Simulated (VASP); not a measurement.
System: WS2, a slab with vacuum.

```xyz
3
Lattice="3.1803 0.0000 0.0000 -1.5902 2.7542 0.0000 0.0000 0.0000 30.8326" Properties=species:S:1:pos:R:3 pbc="T T T"
W     0.0000    1.8362    9.0000
S     1.5902    0.9181   10.5596
S     1.5902    0.9181    7.4404
```

Base run:

* Program: VASP 6.6.1
* Functional: HSE06
* Potentials or basis: VASP PAW PBE potentials, release 64 (W_sv, S)
* Cutoff: 520 eV
* k mesh: 6 × 6 × 1
* Occupations: gaussian, width 0.01 eV
* Spin: no spin polarisation

Its results: band gap on the k mesh 2.29 eV; largest force 0.256 eV/Å.

Q: The run is repeated on the same cell with these changes: functional from HSE06 to r2SCAN; k mesh from 6 × 6 × 1 to 12 × 12 × 1. What comes out?

A: Band gap on the k mesh 1.92 eV (least direct gap 1.93 eV); largest force 0.017 eV/Å.

Several settings changed at once.

Caveats: the PAW data sets were made with another functional, which shifts forces and pressure a little; spin-orbit coupling is left out, which moves the levels of the heavy elements.

A k mesh can miss the band edges.

Timing: of two timed runs behind this (inputs of 3 atoms), the shorter needed 5.8 min of wall time and the longer 32 min, on one MPI rank of Intel Xeon Platinum 8259CL (Skylake/Cascade Lake) or Intel Xeon Platinum 8559C (Emerald Rapids). The hosts were shared with other jobs, which can slow a run.
